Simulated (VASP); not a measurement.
# Mg24O23 (a cell with a defect) in VASP: a series of runs

Mg24O23 (a cell with a defect) is run at these levels: PBE; tasks: single point.

All numbers are computed with VASP 6.6.1; they aren't measurements. Logs are shortened: lines on timing, memory, paths and dates and some standing lists are left out, and cuts for length are marked.

### 1 The cell of the first run

The cell holds a defect, 47 atoms: a = 7.593 Å, b = 7.593 Å, c = 11.104 Å, α = 107.13°, β = 107.13°, γ = 97.97°.

### 2 Single point, PBE, collinear spin

Input file INCAR:

```
SYSTEM = Mg24O23
ALGO = Normal ; EDIFF = 1E-6
ENCUT = 520 ; GGA = PE
ISIF = 2 ; ISMEAR = 0
ISPIN = 2 ; LASPH = .True.
LCHARG = .False. ; LORBIT = 11
LREAL = Auto ; LUSENCCL = .False.
LWAVE = .False. ; MAGMOM = 0.5 0 0 0 0 0 0 0 0 0 0 0 0.5 0 0.5 0 0 0 0 0 0 0 0 0.5 0 0 0 0 0 0 0 0 0 0 0 0 0 0 0 0 0 0 0 0 0 0 0
NBANDS = 126 ; NELM = 150
PREC = Accurate ; SIGMA = 0.05
```

Input file KPOINTS:

```
k-points
0
Gamma
  2 2 2
  0 0 0
```

Input file POSCAR:

```
Mg24O23
1.0
   -4.9616800000      2.8646280000     -4.9828820000
    4.9616800000     -2.8646280000     -4.9828820000
   -4.9616800000     -8.5938830000      4.9828810000
Mg O
24 23
Direct
    1.0004556598      0.8338724333      0.8333504660
    0.4977320202      0.3309936363      0.8333468959
    0.1652814491      0.4988466116      0.6666651148
    0.6655546604      0.9983597886      0.6664489593
    0.3323677722      0.1658172386      0.4998122850
    0.8313069767      0.6650825382      0.5000302293
    0.4984728370      0.8319426305      0.3333103898
    0.9984847245      0.3319038250      0.3332855335
    0.6658726605      0.4993180395      0.1668278289
    0.1645525098      0.9982602673      0.1666138419
    0.8323098820      0.1651294949      0.0001474169
    0.3319690467      0.6653905547     -0.0000855558
    0.5846265235      0.7477872218      0.8332439614
    0.0813990579      0.2498819128      0.8332884632
    0.7493301163      0.4178780529      0.6684913461
    0.2486736388      0.9159006904      0.6664975836
    0.9152091887      0.0819053986      0.4994874052
    0.4155783782      0.5818511994      0.5005187970
    0.0822790370      0.7483506010      0.3336459586
    0.5820156334      0.2481304435      0.3330550658
    0.2489368072      0.4155936940      0.1670802358
    0.7483567596      0.9145916606      0.1660791636
    0.4154071392      0.0825742518      0.0001558659
    0.9142752363      0.5827164261     -0.0018056051
    0.2971441076      0.1316600551      0.8333472109
    0.9646588746      0.2987902299      0.6662145108
    0.4651867807      0.7990223819      0.6670455023
    0.1323500800      0.9656932723      0.4999097766
    0.6318283935      0.4644400693      0.5000621860
    0.2990545994      0.6319302997      0.3338408188
    0.7984845817      0.1313851242      0.3326890027
    0.4656661940      0.2989996390      0.1666664965
    0.9650332276      0.7975502645      0.1666069330
    0.6313246563      0.9651146798     -0.0004964544
    0.1316774932      0.4658169257      0.0003755395
    0.3826005522      0.5486912647      0.8332466461
    0.8820916770      0.0486051603      0.8332963666
    0.5490033736      0.2156900975      0.6669000945
    0.0484700995      0.7155783646      0.6666602255
    0.7153363733      0.8819857992      0.4997994049
    0.2149539860      0.3820011498      0.4999964085
    0.8819113101      0.5486570016      0.3335951090
    0.3816156158      0.0484393242      0.3329728420
    0.0487119871      0.2153067361      0.1667152677
    0.5482312572      0.7152103282      0.1665539478
    0.2151007761      0.8820845151     -0.0000127778
    0.7153719546      0.3820707599     -0.0003342466
```

Potentials or basis: VASP PAW PBE potentials, release 64 (Mg, O).

Started as:

```sh
cat potpaw_PBE.64/Mg/POTCAR potpaw_PBE.64/O/POTCAR > POTCAR
mpirun -np 1 vasp_std > vasp.out
```

OUTCAR:

```text
SYSTEM = Mg24O23
   EDIFF = 1E-6
   ENCUT = 520
   GGA = PE
   ISIF = 2
   ISMEAR = 0
   ISPIN = 2
   LASPH = .True.
   LORBIT = 11
   LREAL = Auto
   NELM = 150
   PREC = Accurate

 ion  position               nearest neighbor table
   1  0.000  0.834  0.833-  37 1.97  46 1.97  39 1.97  23 3.13  16 3.13  14 3.13  13 3.13  24 3.14
                            15 3.14  11 3.31   4 3.31  10 3.31   3 3.31  12 3.31   6 3.31
   2  0.498  0.331  0.833-  47 1.97  36 1.97  38 1.97  25 1.99  16 3.13  23 3.13  14 3.14  15 3.14
                            24 3.14  13 3.14  12 3.31   9 3.31   3 3.31   5 3.31  11 3.31   4 3.31
   3  0.165  0.499  0.667-  41 1.97  39 1.97  36 1.98  26 1.99  14 3.13  18 3.14  15 3.14  17 3.14
                            16 3.14  13 3.15  12 3.31   1 3.31   8 3.31   6 3.31   5 3.31   2 3.31
   4  0.666  0.998  0.666-  40 1.97  37 1.97  38 1.98  27 1.99  18 3.14  14 3.14  13 3.14  17 3.14
                            16 3.14  15 3.15   6 3.30   7 3.31   1 3.31   5 3.31   2 3.31  11 3.31
   5  0.332  0.166  0.500-  41 1.97  43 1.97  38 1.98  28 1.99  18 3.13  20 3.14  16 3.14  17 3.14
                            19 3.14  15 3.15  10 3.31   7 3.31   8 3.31   3 3.31   2 3.31   4 3.31
   6  0.831  0.665  0.500-  40 1.97  42 1.97  39 1.97  29 1.99  18 3.13  15 3.14  20 3.14  19 3.14
                            17 3.14  16 3.14   4 3.30   9 3.31   7 3.31   1 3.31   3 3.31   8 3.31
   7  0.498  0.832  0.333-  40 1.97  45 1.97  43 1.97  30 1.99  21 3.14  20 3.14  19 3.14  17 3.14
                            22 3.14  18 3.14   4 3.31   6 3.31   5 3.31   9 3.31  12 3.31  10 3.31
   8  0.998  0.332  0.333-  41 1.97  42 1.97  44 1.97  31 1.99  17 3.13  19 3.14  20 3.14  21 3.14
                            18 3.14  22 3.14  11 3.31  10 3.31   9 3.31   5 3.31   3 3.31   6 3.31
   9  0.666  0.499  0.167-  42 1.97  45 1.97  47 1.98  32 1.99  22 3.13  19 3.14  23 3.14  21 3.14
[... 52 lines left out ...]
  46  0.215  0.882  1.000-   1 1.97  12 1.97  10 1.97  23 2.00
  47  0.715  0.382  1.000-   2 1.97   9 1.98  11 1.98  24 2.00

  LATTYP: Found a face centered orthorhombic cell.
 ALAT       =     9.9657640000
 B/A-ratio  =     1.1497873972
 C/A-ratio  =     1.9914902651

  Lattice vectors:

 A1 = (   0.0000000000, -11.4585110000,  -0.0000010000)
 A2 = (  -4.9616800000,  -8.5938830000,  -4.9828830000)
 A3 = (   4.9616800000,  -2.8646280000,  -4.9828820000)

Analysis of symmetry for initial positions (statically):
=====================================================================
 Subroutine PRICEL returns:
 Original cell was already a primitive cell.

 Routine SETGRP: Setting up the symmetry group for a
 face centered orthorhombic supercell.

 Subroutine GETGRP returns: Found  1 space group operations
 (whereof  1 operations were pure point group operations)
 out of a pool of  8 trial point group operations.

The static configuration has the point symmetry C_1 .

Analysis of symmetry for dynamics (positions and initial velocities):
=====================================================================
 Subroutine PRICEL returns:
 Original cell was already a primitive cell.

 Routine SETGRP: Setting up the symmetry group for a
 face centered orthorhombic supercell.

 Subroutine GETGRP returns: Found  1 space group operations
 (whereof  1 operations were pure point group operations)
 out of a pool of  8 trial point group operations.

The dynamic configuration has the point symmetry C_1 .

Analysis of structural, dynamic, and magnetic symmetry:
=====================================================================
 Subroutine PRICEL returns:
 Original cell was already a primitive cell.

 Routine SETGRP: Setting up the symmetry group for a
 face centered orthorhombic supercell.

 Subroutine GETGRP returns: Found  1 space group operations
 (whereof  1 operations were pure point group operations)
 out of a pool of  8 trial point group operations.

The overall configuration has the point symmetry C_1 .

 Subroutine INISYM returns: Found  1 space group operations
[... 44 lines left out ...]
  ---------------------------------------------------
  free energy    TOTEN  =      -271.13930237 eV

  energy without entropy =     -271.13930237  energy(sigma->0) =     -271.13930237

 E-fermi :   3.4310     XC(G=0):  -9.6938

 val. band max:        3.2013791652   @ k =   0.5000   0.5000   0.5000
 cond. band min:       5.2224851037   @ k =   0.0000   0.0000   0.5000
 fundamental gap:      2.0211059385
 Fermi energy:         3.4309654238

 spin component 1

 k-point     1 :       0.0000    0.0000    0.0000
  band No.  band energies     occupation
      1     -15.1669      1.00000
      2     -14.8390      1.00000
      3     -14.8114      1.00000
      4     -14.6002      1.00000
      5     -14.5870      1.00000
      6     -14.5675      1.00000
[... 853 lines left out ...]
    104       8.4239      0.00000
    105       8.5615      0.00000
 Fermi energy:         3.4309654238

 spin component 2

 k-point     1 :       0.0000    0.0000    0.0000
  band No.  band energies     occupation
      1     -15.1669      1.00000
      2     -14.8390      1.00000
      3     -14.8114      1.00000
      4     -14.6002      1.00000
      5     -14.5870      1.00000
      6     -14.5675      1.00000
[... 853 lines left out ...]
    104       8.4239      0.00000
    105       8.5615      0.00000
 [bands above 105 left out]

------------------------ aborting loop because EDIFF is reached ----------------------------------------

  FORCE on cell =-STRESS in cart. coord.  units (eV):
  Direction    XX          YY          ZZ          XY          YZ          ZX
  --------------------------------------------------------------------------------------
  -------------------------------------------------------------------------------------
  Total       10.2880492     10.2176399     11.4201744     -0.0219617      0.0106472      0.0165762
  in kB       29.0921675     28.8930666     32.2935494     -0.0621025      0.0301077      0.0468735
  external PRESSURE =      30.0929278 kB  Pullay stress =       0.0000000 kB

 VOLUME and BASIS-vectors are now :
 -----------------------------------------------------------------------------
  energy-cutoff  :      520.00
  volume of cell :      566.59
      direct lattice vectors                 reciprocal lattice vectors
    -4.961680000  2.864628000 -4.982882000    -0.100772314  0.000000009 -0.100343536
     4.961680000 -2.864628000 -4.982882000     0.050386160 -0.087271365 -0.100343536
    -4.961680000 -8.593883000  4.982881000    -0.050386164 -0.087271374  0.000000000

 POSITION                                       TOTAL-FORCE (eV/Angst)
 -----------------------------------------------------------------------------------
      0.00033     -9.54915     -0.00487         0.003178      0.003596     -0.010264
     -4.96210     -6.68404      0.02303         0.006991      0.002780      0.014449
     -1.65274     -6.68478      0.01264        -0.002491     -0.002367      0.001926
     -1.65543     -6.68075     -4.97025         0.002919     -0.002974      0.005361
     -3.30628     -3.81822      0.00811         0.002769     -0.000880      0.002598
     -3.30574     -3.82103     -4.96474        -0.000114      0.000208      0.008057
[... 39 lines left out ...]
     -1.65226    -10.50443     -0.48433        -0.009932     -0.002029     -0.003665
     -6.61376     -7.63623     -0.48721        -0.014629     -0.001831     -0.003745
 -----------------------------------------------------------------------------------
    total drift:                               -0.002343     -0.002087     -0.018950

  FREE ENERGIE OF THE ION-ELECTRON SYSTEM (eV)
  ---------------------------------------------------
  free  energy   TOTEN  =      -271.1393023668 eV

  energy  without entropy=     -271.1393023668  energy(sigma->0) =     -271.13930237

 total charge

# of ion       s       p       d       tot
------------------------------------------
    1        0.175   0.178   0.066   0.419
    2        0.167   0.191   0.080   0.438
    3        0.166   0.188   0.080   0.434
    4        0.166   0.188   0.080   0.434
    5        0.166   0.189   0.080   0.435
    6        0.166   0.189   0.080   0.435
[... 39 lines left out ...]
   46        1.548   3.544   0.000   5.092
   47        1.548   3.542   0.000   5.090
--------------------------------------------------
tot         39.595  86.041   1.852 127.488

 magnetization (x)

# of ion       s       p       d       tot
------------------------------------------
    1       -0.000  -0.000  -0.000  -0.000
    2        0.000   0.000   0.000   0.000
    3       -0.000  -0.000  -0.000  -0.000
    4       -0.000  -0.000   0.000  -0.000
    5        0.000   0.000   0.000   0.000
    6       -0.000  -0.000  -0.000  -0.000
[... 39 lines left out ...]
   46        0.000   0.000   0.000   0.000
   47        0.000   0.000   0.000   0.000
--------------------------------------------------
tot          0.000   0.000  -0.000   0.000
```

It took 4.8 min on 1 × NVIDIA H100 80GB with 1 thread of AMD EPYC 7R13 (Zen 3), shared host; peak memory 2 GiB.

What came out:

```
Free energy                                           : -271.1393 eV
Pressure                                              : 3.0 GPa
Largest force                                         : 0.018 eV/Å
Band gap on the k mesh                                : 2.02 eV
Net moment                                            : 0.00 μB per cell
Valence electrons inside the program's atomic spheres : Mg 0.42, 0.44, 0.43, 0.41 (each value once); O 5.09
```

Forces on the atoms (eV/Å):
```
Mg   0.003  0.004 -0.010
Mg   0.007  0.003  0.014
Mg  -0.002 -0.002  0.002
Mg   0.003 -0.003  0.005
Mg   0.003 -0.001  0.003
Mg   0.000  0.000  0.008
Mg   0.002  0.006  0.001
Mg   0.001  0.002  0.002
Mg   0.003  0.006  0.008
Mg   0.001  0.002  0.010
Mg   0.010  0.001  0.003
Mg   0.004  0.004  0.003
Mg   0.000 -0.003  0.006
Mg   0.008 -0.005  0.005
Mg   0.004  0.002  0.001
Mg  -0.004 -0.003  0.007
Mg   0.000 -0.002  0.003
Mg  -0.003 -0.004  0.000
Mg   0.002  0.006  0.002
Mg   0.002  0.003  0.001
Mg   0.003  0.001  0.003
Mg   0.005  0.007  0.004
Mg   0.000  0.006  0.001
Mg   0.006 -0.004  0.006
O   -0.005  0.005 -0.016
O   -0.008  0.003  0.000
O    0.000  0.001 -0.003
O    0.003 -0.010 -0.001
O    0.002 -0.002 -0.001
O    0.002 -0.002 -0.002
O    0.000 -0.006 -0.002
O    0.005 -0.004 -0.006
O    0.005 -0.001 -0.005
O   -0.002 -0.002 -0.010
O   -0.010  0.010 -0.008
O    0.005 -0.005 -0.005
O    0.007 -0.004 -0.002
O   -0.006  0.002 -0.002
O   -0.004  0.010 -0.004
O   -0.004 -0.002 -0.002
O   -0.005 -0.001 -0.002
O   -0.005 -0.004 -0.004
O   -0.008  0.000 -0.002
O   -0.002 -0.003 -0.003
O   -0.001 -0.005 -0.002
O   -0.010 -0.002 -0.004
O   -0.015 -0.002 -0.004
```

Caveat: the k points lie up to 0.45 Å⁻¹ apart.

### 3 Single point, PBE, collinear spin

Input file INCAR:

```
SYSTEM = Mg24O23
PREC = Accurate ; ENCUT = 520
EDIFF = 1E-6 ; ISMEAR = 0
SIGMA = 0.05 ; LREAL = Auto
LASPH = .True. ; NELM = 150
ALGO = Normal ; ISIF = 2
LWAVE = .False. ; LCHARG = .False.
ISPIN = 2 ; MAGMOM = 0.2 0 0 0 0 0 0 0 0 0 0 0 0.2 0 0.2 0 0 0 0 0 0 0 0 0.2 0 0 0 0 0 0 0 0 0 0 0 0 0 0 0 0 0 0 0 0 0 0 0
LORBIT = 11 ; GGA = PE
NBANDS = 126 ; LUSENCCL = .False.
```

Input file KPOINTS:

```
regular mesh
0
Gamma
  2 2 2
  0 0 0
```

POSCAR is that of step 2.

Potentials or basis: VASP PAW PBE potentials, release 64 (Mg, O).

Started as:

```sh
cat potpaw_PBE.64/Mg/POTCAR potpaw_PBE.64/O/POTCAR > POTCAR
mpirun -np 1 vasp_std > vasp.out
```

It took 4.4 min on 1 × NVIDIA H100 80GB with 1 thread of AMD EPYC 7R13 (Zen 3), shared host; peak memory 2 GiB.

The run converged. Its results:

```
Free energy                                           : -271.1393 eV
Pressure                                              : 3.0 GPa
Largest force                                         : 0.018 eV/Å
Band gap on the k mesh                                : 2.02 eV
Net moment                                            : 0.00 μB per cell
Valence electrons inside the program's atomic spheres : Mg 0.42, 0.44, 0.43, 0.41 (each value once); O 5.09
```

Forces in eV/Å, atoms in the order of the input:
```
Mg   0.003  0.004 -0.010
Mg   0.007  0.003  0.014
Mg  -0.002 -0.002  0.002
Mg   0.003 -0.003  0.005
Mg   0.003 -0.001  0.003
Mg   0.000  0.000  0.008
Mg   0.002  0.006  0.001
Mg   0.001  0.002  0.002
Mg   0.003  0.006  0.008
Mg   0.001  0.002  0.010
Mg   0.010  0.001  0.003
Mg   0.004  0.004  0.003
Mg   0.000 -0.003  0.006
Mg   0.008 -0.005  0.005
Mg   0.004  0.002  0.001
Mg  -0.004 -0.003  0.007
Mg   0.000 -0.002  0.003
Mg  -0.003 -0.004  0.000
Mg   0.002  0.006  0.002
Mg   0.002  0.003  0.001
Mg   0.003  0.001  0.003
Mg   0.005  0.007  0.004
Mg   0.000  0.006  0.001
Mg   0.006 -0.004  0.006
O   -0.005  0.005 -0.016
O   -0.008  0.003  0.000
O    0.000  0.001 -0.003
O    0.003 -0.010 -0.001
O    0.002 -0.002 -0.001
O    0.002 -0.002 -0.002
O    0.000 -0.006 -0.002
O    0.005 -0.004 -0.006
O    0.005 -0.001 -0.005
O   -0.002 -0.002 -0.010
O   -0.010  0.010 -0.008
O    0.005 -0.005 -0.005
O    0.007 -0.004 -0.002
O   -0.006  0.002 -0.002
O   -0.004  0.009 -0.004
O   -0.004 -0.002 -0.002
O   -0.005 -0.001 -0.002
O   -0.005 -0.004 -0.004
O   -0.008  0.000 -0.001
O   -0.002 -0.003 -0.003
O   -0.001 -0.005 -0.002
O   -0.010 -0.002 -0.004
O   -0.015 -0.002 -0.004
```

Stress tensor (GPa, compression positive):
```
 2.91 -0.01  0.00
-0.01  2.89  0.00
 0.00  0.00  3.23
```

Levels at points of the mesh, in eV from the valence-band top:
Spin up:
```tsv
k point	band 89	band 90	band 91	band 92	band 93	band 94	band 95	band 96	band 97	band 98
(0.00, 0.00, 0.00)	-2.58	-2.52	-2.44	-2.16	-0.46	2.05	3.11	3.63	3.69	4.19
(0.50, 0.00, 0.00)	-2.52	-2.48	-2.46	-2.45	-0.10	2.47	3.12	3.26	3.76	4.09
(0.00, 0.50, 0.50)	-2.52	-2.48	-2.46	-2.45	-0.10	2.48	3.11	3.27	3.74	4.12
(0.00, 0.50, 0.00)	-2.52	-2.48	-2.46	-2.45	-0.10	2.48	3.11	3.27	3.74	4.12
(0.50, 0.00, 0.50)	-2.52	-2.48	-2.46	-2.45	-0.10	2.47	3.12	3.26	3.76	4.09
(0.50, 0.50, 0.00)	-2.58	-2.57	-2.41	-2.36	-0.01	2.81	3.28	3.42	3.67	4.25
(0.00, 0.00, 0.50)	-2.64	-2.58	-2.30	-2.18	-0.26	2.02	3.02	3.61	3.64	3.94
(0.50, 0.50, 0.50)	-2.49	-2.45	-2.43	-2.43	0.00	2.97	3.17	3.30	3.88	3.95
```
Spin down:
```
           k point  band 91  band 92  band 93  band 94  band 95  band 96
(0.00, 0.00, 0.00)    -2.44    -2.16    -0.46     2.05     3.11     3.63
(0.50, 0.00, 0.00)    -2.46    -2.45    -0.10     2.47     3.12     3.26
(0.00, 0.50, 0.50)    -2.46    -2.45    -0.10     2.48     3.11     3.27
(0.00, 0.50, 0.00)    -2.46    -2.45    -0.10     2.47     3.11     3.27
(0.50, 0.00, 0.50)    -2.46    -2.45    -0.10     2.47     3.12     3.26
(0.50, 0.50, 0.00)    -2.41    -2.36    -0.01     2.81     3.28     3.42
(0.00, 0.00, 0.50)    -2.30    -2.18    -0.26     2.02     3.02     3.61
(0.50, 0.50, 0.50)    -2.43    -2.43     0.00     2.97     3.17     3.30
```

Caveat: the k points lie up to 0.45 Å⁻¹ apart.

(Part 1 of 2 ends here.)
